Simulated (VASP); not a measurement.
# TiTe (Fm-3m) in VASP: settings compared

The runs below take TiTe through single point, with PBEsol, BLYP.

All numbers are computed with VASP 6.6.1; they aren't measurements. Logs are shortened: lines on timing, memory, paths and dates and some standing lists are left out, and cuts for length are marked.

**1. The cell of the first run**

The structure is cubic, space group Fm-3m (No. 225). Conventional cell: a = 5.565 Å, b = 5.565 Å, c = 5.565 Å, α = 90.00°, β = 90.00°, γ = 90.00°. Ti (site symmetry m-3m) has 6 Te at 2.78 Å within 3.7 Å. Te (site symmetry m-3m) has 6 Ti at 2.78 Å within 3.7 Å.

**2. Single point, PBEsol**

Input file INCAR:

```
PREC = Accurate ; ENCUT = 500
EDIFF = 1E-6 ; ISMEAR = -1
SIGMA = 0.05 ; LREAL = False
LASPH = True ; NELM = 120
ALGO = Normal ; ISIF = 2
LWAVE = False ; LCHARG = True
GGA = PS ; LELF = True
LVHAR = True ; NBANDS = 16
GGA_COMPAT = False
```

Input file KPOINTS:

```
regular mesh
0
Gamma
  8 8 8
```

Input file POSCAR:

```
TiTe
1.0
    0.0000000000      2.7823366370      2.7823366370
    2.7823366370      0.0000000000      2.7823366370
    2.7823366370      2.7823366370      0.0000000000
Ti Te
1 1
Direct
    0.5000000000      0.5000000000      0.5000000000
    0.0000000000      0.0000000000      0.0000000000
```

Potentials or basis: VASP PAW PBE potentials, release 64 (Ti_sv, Te).

Started as:

```console
> cat potpaw_PBE.64/Ti_sv/POTCAR potpaw_PBE.64/Te/POTCAR > POTCAR
> mpirun -np 1 vasp_std > vasp.out
```

OUTCAR:

```text
PREC = Accurate
   ENCUT = 500
   EDIFF = 1E-6
   ISMEAR = -1
   LREAL = False
   LASPH = True
   NELM = 120
   ISIF = 2
   GGA = PS

 ion  position               nearest neighbor table
   1  0.500  0.500  0.500-   2 2.78   2 2.78   2 2.78   2 2.78   2 2.78   2 2.78
   2  0.000  0.000  0.000-   1 2.78   1 2.78   1 2.78   1 2.78   1 2.78   1 2.78

  LATTYP: Found a face centered cubic cell.
 ALAT       =     5.5646732740

  Lattice vectors:

 A1 = (   0.0000000000,   2.7823366370,   2.7823366370)
 A2 = (   2.7823366370,   0.0000000000,   2.7823366370)
 A3 = (   2.7823366370,   2.7823366370,   0.0000000000)

Analysis of symmetry for initial positions (statically):
=====================================================================
 Subroutine PRICEL returns:
 Original cell was already a primitive cell.

 Routine SETGRP: Setting up the symmetry group for a
 face centered cubic supercell.

 Subroutine GETGRP returns: Found 48 space group operations
 (whereof 48 operations were pure point group operations)
 out of a pool of 48 trial point group operations.

The static configuration has the point symmetry O_h .

Analysis of symmetry for dynamics (positions and initial velocities):
=====================================================================
 Subroutine PRICEL returns:
 Original cell was already a primitive cell.

 Routine SETGRP: Setting up the symmetry group for a
 face centered cubic supercell.

 Subroutine GETGRP returns: Found 48 space group operations
 (whereof 48 operations were pure point group operations)
 out of a pool of 48 trial point group operations.

The dynamic configuration has the point symmetry O_h .

 Subroutine INISYM returns: Found 48 space group operations
 (whereof 48 operations are pure point group operations),
 and found     1 'primitive' translations

----------------------------------------------------------------------------------------

                                     Primitive cell

  volume of cell :      43.0783

  direct lattice vectors                    reciprocal lattice vectors
     0.000000000  2.782336637  2.782336637    -0.179705070  0.179705070  0.179705070
     2.782336637  0.000000000  2.782336637     0.179705070 -0.179705070  0.179705070
     2.782336637  2.782336637  0.000000000     0.179705070  0.179705070 -0.179705070

  length of vectors
     3.934818207  3.934818207  3.934818207     0.311258312  0.311258312  0.311258312

  position of ions in fractional coordinates (direct lattice)
     0.500000000  0.500000000  0.500000000
     0.000000000  0.000000000  0.000000000

  ion indices of the primitive-cell ions
   primitive index   ion index
                 1           1
                 2           2

----------------------------------------------------------------------------------------

 KPOINTS: regular mesh

Automatic generation of k-mesh.
 Grid dimensions read from file:
 generate k-points for:    8    8    8

 Generating k-lattice:

  Cartesian coordinates                     Fractional coordinates (reciprocal lattice)
    -0.022463134  0.022463134  0.022463134     0.125000000  0.000000000  0.000000000
     0.022463134 -0.022463134  0.022463134     0.000000000  0.125000000  0.000000000
     0.022463134  0.022463134 -0.022463134     0.000000000  0.000000000  0.125000000

  Length of vectors
     0.038907289  0.038907289  0.038907289

  Shift w.r.t. Gamma in fractional coordinates (k-lattice)
     0.000000000  0.000000000  0.000000000

 Subroutine IBZKPT returns following result:
 ===========================================

 Found     29 irreducible k-points:

 Following reciprocal coordinates:
            Coordinates               Weight
  0.000000  0.000000  0.000000      1.000000
  0.125000  0.000000  0.000000      8.000000
  0.250000  0.000000  0.000000      8.000000
  0.375000  0.000000  0.000000      8.000000
  0.500000  0.000000  0.000000      4.000000
  0.125000  0.125000  0.000000      6.000000
[... 16 lines left out ...]
  0.500000  0.250000  0.125000     48.000000
 -0.375000  0.250000  0.125000     24.000000
 [... further k-points ...]
   k-points           NKPTS =     29   k-points in BZ     NKDIM =     29   number of bands    NBANDS=     16
   number of dos      NEDOS =    301   number of ions     NIONS =      2
   total plane-waves  NPLWV =  27000
   dimension x,y,z NGX =    30 NGY =   30 NGZ =   30
   dimension x,y,z NGXF=    60 NGYF=   60 NGZF=   60
   ions per type =               1   1
   NGX,Y,Z   is equivalent  to a cutoff of  12.67, 12.67, 12.67 a.u.
   NGXF,Y,Z  is equivalent  to a cutoff of  25.35, 25.35, 25.35 a.u.
 SYSTEM =  unknown system
   PREC   = accura    normal or accurate (medium, high low for compatibility)
   ISTART =      0    job   : 0-new  1-cont  2-samecut
   ICHARG =      2    charge: 1-file 2-atom 10-const
   ISPIN  =      1    spin polarized calculation?
   LNONCOLLINEAR =      F non collinear calculations
   LSORBIT =      F    spin-orbit coupling
   LASPH  =      T    aspherical Exc in radial PAW
   ENCUT  =  500.0 eV  36.75 Ry    6.06 a.u.   7.17  7.17  7.17*2*pi/ulx,y,z
   NELM   =    120;   NELMIN=  2; NELMDL= -5     # of ELM steps
   EDIFF  = 0.1E-05   stopping-criterion for ELM
   LREAL  =      F    real-space projection
   EDIFFG = 0.1E-04   stopping-criterion for IOM
   NSW    =      0    number of steps for IOM
   IBRION =     -1    ionic relax: 0-MD 1-quasi-New 2-CG
   NFREE  =      0    steps in history (QN), initial steepest desc. (CG)
   ISIF   =      2    stress and relaxation
   ISYM   =      2    0-nonsym 1-usesym 2-fastsym
   POTIM  = 0.5000    time-step for ionic-motion
   TEBEG  =    0.0;   TEEND  =   0.0 temperature during run
   PSTRESS=    0.0 pullay stress
   NELECT =      18.0000    total number of electrons
   NUPDOWN=      -1.0000    fix difference up-down
   EMIN   =  10.00;   EMAX   =-10.00  energy-range for DOS
   EFERMI =   0.00;   METHOD = LEGACY
   ISMEAR =    -1;   SIGMA  =   0.05  broadening in eV -4-tet -1-fermi 0-gaus
   EFERMI_NEDOS =   21; number of points for ismear=-14 and -15
   IALGO  =     38    algorithm
   IMIX   =      4    mixing-type and parameters
     AMIX     =   0.40;   BMIX     =  1.00
     AMIX_MAG =   1.60;   BMIX_MAG =  1.00
  volume/ion in A,a.u.               =      21.54       145.35
  Fermi-wavevector in a.u.,A,eV,Ry     =   1.223900  2.312836 20.380597  1.497932
  Thomas-Fermi vector in A             =   2.358994
   LORBIT       =      0    0 simple, 1 ext, 2 COOP (PROOUT), +10 PAW based schemes
   GGA     = PS    functional components
   LHFCALC =     F    Hartree Fock is set to
   AEXX    =    0.0000 exact exchange contribution
   IVDW    =     0    specifies the selected vdW correction
   LEPSILON=     F    determine dielectric tensor
   LRPA    =     F    only Hartree local field effects (RPA)
 non-spin polarized calculation
  energy-cutoff  :      500.00
  volume of cell :       43.08
 maximum number of plane-waves:      1108
 NGX is ok and might be reduce to    30
   NGX = 15   NGY = 15   NGZ = 15

 number of electron      18.0000003 magnetization

 Free energy of the ion-electron system (eV)
  ---------------------------------------------------
  ext. energy  EPLUGINS =         0.00000000
  ---------------------------------------------------
  free energy    TOTEN  =       -12.63433274 eV

  energy without entropy =      -12.60797471  energy(sigma->0) =      -12.62115372

 E-fermi :   9.7471     XC(G=0): -10.9304

 val. band max:        9.7403863714   @ k =  -0.2500   0.1250   0.0000
 cond. band min:       9.7807507634   @ k =   0.5000   0.5000   0.0000
 fundamental gap:      0.0403643920
 Fermi energy:         9.7470541317

 k-point     1 :       0.0000    0.0000    0.0000
  band No.  band energies     occupation
      1     -47.6859      2.00000
      2     -24.0859      2.00000
      3     -24.0859      2.00000
      4     -24.0859      2.00000
      5      -4.2933      2.00000
      6       8.4785      2.00000
[... 8 lines left out ...]
     15      16.3667      0.00000
     16      18.3626      0.00000

 k-point     2 :       0.1250    0.0000    0.0000
  band No.  band energies     occupation
      1     -47.6855      2.00000
      2     -24.0921      2.00000
      3     -24.0860      2.00000
      4     -24.0860      2.00000
      5      -4.1133      2.00000
      6       6.9460      2.00000
[... 8 lines left out ...]
     15      16.1658      0.00000
     16      17.9585      0.00000

 k-point     3 :       0.2500    0.0000    0.0000
  band No.  band energies     occupation
      1     -47.6845      2.00000
      2     -24.1069      2.00000
      3     -24.0865      2.00000
      4     -24.0865      2.00000
      5      -3.6165      2.00000
      6       4.9297      2.00000
[... 8 lines left out ...]
     15      16.5958      0.00000
     16      16.5958      0.00000

 k-point     4 :       0.3750    0.0000    0.0000
  band No.  band energies     occupation
      1     -47.6836      2.00000
      2     -24.1217      2.00000
      3     -24.0869      2.00000
      4     -24.0869      2.00000
      5      -2.9789      2.00000
      6       3.2898      2.00000
[... 8 lines left out ...]
     15      15.2252      0.00000
     16      15.2252      0.00000

 k-point     5 :       0.5000    0.0000    0.0000
  band No.  band energies     occupation
      1     -47.6832      2.00000
      2     -24.1278      2.00000
      3     -24.0871      2.00000
      4     -24.0871      2.00000
      5      -2.6392      2.00000
      6       2.6071      2.00000
[... 8 lines left out ...]
     15      14.4560      0.00000
     16      14.4560      0.00000

 k-point     6 :       0.1250    0.1250    0.0000
  band No.  band energies     occupation
      1     -47.6853      2.00000
      2     -24.0906      2.00000
      3     -24.0879      2.00000
      4     -24.0879      2.00000
      5      -4.0579      2.00000
      6       6.5622      2.00000
[... 8 lines left out ...]
     15      16.1980      0.00000
     16      17.3518      0.00000

 k-point     7 :       0.2500    0.1250    0.0000
  band No.  band energies     occupation
      1     -47.6846      2.00000
      2     -24.1018      2.00000
      3     -24.0896      2.00000
      4     -24.0879      2.00000
      5      -3.6798      2.00000
      6       5.2720      2.00000
[... 8 lines left out ...]
     15      15.7722      0.00000
     16      16.5206      0.00000

 k-point     8 :       0.3750    0.1250    0.0000
  band No.  band energies     occupation
      1     -47.6836      2.00000
      2     -24.1162      2.00000
      3     -24.0900      2.00000
      4     -24.0889      2.00000
      5      -3.0999      2.00000
      6       3.8189      2.00000
[... 8 lines left out ...]
     15      14.5973      0.00000
     16      16.6113      0.00000

 k-point     9 :       0.5000    0.1250    0.0000
  band No.  band energies     occupation
      1     -47.6830      2.00000
      2     -24.1248      2.00000
      3     -24.0909      2.00000
      4     -24.0890      2.00000
      5      -2.6405      2.00000
      6       2.8875      2.00000
[... 8 lines left out ...]
     15      14.9736      0.00000
     16      15.8431      0.00000
[... 172 lines left out ...]
 k-point    19 :       0.5000    0.3750    0.0000
  band No.  band energies     occupation
      1     -47.6822      2.00000
      2     -24.1181      2.00000
      3     -24.1017      2.00000
      4     -24.0983      2.00000
      5      -2.6016      2.00000
      6       3.7058      2.00000
[... 8 lines left out ...]
     15      15.9934      0.00000
     16      19.2390      0.00000

 k-point    20 :      -0.3750    0.3750    0.0000
  band No.  band energies     occupation
      1     -47.6821      2.00000
      2     -24.1146      2.00000
      3     -24.1087      2.00000
      4     -24.0952      2.00000
      5      -2.4698      2.00000
      6       3.9943      2.00000
[... 8 lines left out ...]
     15      16.4083      0.00000
     16      18.2441      0.00000

 k-point    21 :       0.5000    0.5000    0.0000
  band No.  band energies     occupation
      1     -47.6820      2.00000
      2     -24.1205      2.00000
      3     -24.1002      2.00000
      4     -24.1002      2.00000
      5      -2.5847      2.00000
      6       3.5964      2.00000
[... 8 lines left out ...]
     15      15.9744      0.00000
     16      20.7423      0.00000

 k-point    22 :       0.3750    0.2500    0.1250
  band No.  band energies     occupation
      1     -47.6838      2.00000
      2     -24.1087      2.00000
      3     -24.0954      2.00000
      4     -24.0883      2.00000
      5      -3.2716      2.00000
      6       4.4199      2.00000
[... 8 lines left out ...]
     15      15.6457      0.00000
     16      15.8479      0.00000

 k-point    23 :       0.5000    0.2500    0.1250
  band No.  band energies     occupation
      1     -47.6830      2.00000
      2     -24.1171      2.00000
      3     -24.0984      2.00000
      4     -24.0899      2.00000
      5      -2.7787      2.00000
      6       3.5972      2.00000
[... 8 lines left out ...]
     15      15.0312      0.00000
     16      16.4260      0.00000

 k-point    24 :      -0.3750    0.2500    0.1250
  band No.  band energies     occupation
      1     -47.6826      2.00000
      2     -24.1210      2.00000
      3     -24.0987      2.00000
      4     -24.0912      2.00000
      5      -2.5360      2.00000
      6       3.2096      2.00000
[... 8 lines left out ...]
     15      15.3842      0.00000
     16      17.1166      0.00000

 [... further k-points ...]

------------------------ aborting loop because EDIFF is reached ----------------------------------------

  FORCE on cell =-STRESS in cart. coord.  units (eV):
  Direction    XX          YY          ZZ          XY          YZ          ZX
  --------------------------------------------------------------------------------------
  -------------------------------------------------------------------------------------
  Total        0.0151188      0.0151188      0.0151188      0.0000000      0.0000000      0.0000000
  in kB        0.5623024      0.5623024      0.5623024      0.0000000      0.0000000      0.0000000
  external PRESSURE =       0.5623024 kB  Pullay stress =       0.0000000 kB

 VOLUME and BASIS-vectors are now :
 -----------------------------------------------------------------------------
  energy-cutoff  :      500.00
  volume of cell :       43.08
      direct lattice vectors                 reciprocal lattice vectors
     0.000000000  2.782336637  2.782336637    -0.179705070  0.179705070  0.179705070
     2.782336637  0.000000000  2.782336637     0.179705070 -0.179705070  0.179705070
     2.782336637  2.782336637  0.000000000     0.179705070  0.179705070 -0.179705070

 POSITION                                       TOTAL-FORCE (eV/Angst)
 -----------------------------------------------------------------------------------
      2.78234      2.78234      2.78234        -0.000000      0.000000      0.000000
      0.00000      0.00000      0.00000         0.000000     -0.000000      0.000000
 -----------------------------------------------------------------------------------
    total drift:                                0.000000      0.000000      0.000000

  FREE ENERGIE OF THE ION-ELECTRON SYSTEM (eV)
  ---------------------------------------------------
  free  energy   TOTEN  =       -12.6343327371 eV

  energy  without entropy=      -12.6079747059  energy(sigma->0) =      -12.62115372
```

It took 15 s on 1 thread of Intel Xeon Platinum 8488C (Sapphire Rapids), shared host; peak memory 0.17 GiB.

What came out:

- Free energy: -12.6343 eV
- Pressure: 0.1 GPa
- Band gap on the k mesh: zero (band 9 reaches 10.11 eV, above the bottom of band 10 at 8.90 eV)

Caveat: the PAW data sets were made with another functional, which shifts forces and pressure a little; spin-orbit coupling is left out, which moves the levels of the heavy elements.

**3. Single point, BLYP**

This run uses another cell than the first one, of 24.14 Å³/atom, 1.121 times its volume.

Input file INCAR:

```
SYSTEM = TiTe
PREC = Accurate ; ENCUT = 500
EDIFF = 1E-6 ; ISMEAR = -1
SIGMA = 0.05 ; LREAL = .False.
LASPH = .True. ; NELM = 120
ALGO = Normal ; ISIF = 2
LWAVE = .False. ; LCHARG = .False.
GGA = B5 ; ALDAX = 1.0
AGGAX = 1.0 ; AGGAC = 1.0
ALDAC = 0.0 ; NBANDS = 16
GGA_COMPAT = .False.
```

Input file KPOINTS:

```
regular mesh
0
Gamma
  8 8 8
  0 0 0
```

Input file POSCAR:

```
TiTe
1.0
    0.0000000000      2.8901488477      2.8901488477
    2.8901488477      0.0000000000      2.8901488477
    2.8901488477      2.8901488477      0.0000000000
Ti Te
1 1
Direct
    0.5000000000      0.5000000000      0.5000000000
    0.0000000000      0.0000000000      0.0000000000
```

Potentials or basis: VASP PAW PBE potentials, release 64 (Ti_sv, Te).

Started as:

```console
> cat potpaw_PBE.64/Ti_sv/POTCAR potpaw_PBE.64/Te/POTCAR > POTCAR
> mpirun -np 1 vasp_std > vasp.out
```

It took 22 s on 1 thread of Intel Xeon Platinum 8488C (Sapphire Rapids), shared host; peak memory 0.17 GiB.

Results (log left out):

- Free energy: -9.9544 eV
- Pressure: 0.2 GPa
- Band gap on the k mesh: zero (band 9 reaches 9.23 eV, above the bottom of band 10 at 8.29 eV)

Levels at points of the mesh, in eV from the Fermi level:
| k point | band 5 | band 6 | band 7 | band 8 | band 9 | band 10 | band 11 | band 12 | band 13 | band 14 |
| --- | --- | --- | --- | --- | --- | --- | --- | --- | --- | --- |
| (0.00, 0.00, 0.00) | -13.36 | -1.45 | -1.45 | -1.45 | -0.65 | -0.65 | -0.65 | -0.43 | -0.43 | 2.85 |
| (0.50, 0.00, 0.00) | -12.10 | -6.39 | -3.61 | -3.61 | 0.29 | 0.29 | 0.52 | 2.56 | 3.04 | 3.04 |
| (0.50, 0.50, 0.00) | -12.03 | -5.50 | -3.18 | -3.18 | -1.66 | 0.00 | 0.60 | 0.60 | 0.77 | 1.70 |

Caveat: the PAW data sets were made with another functional, which shifts forces and pressure a little; spin-orbit coupling is left out, which moves the levels of the heavy elements.
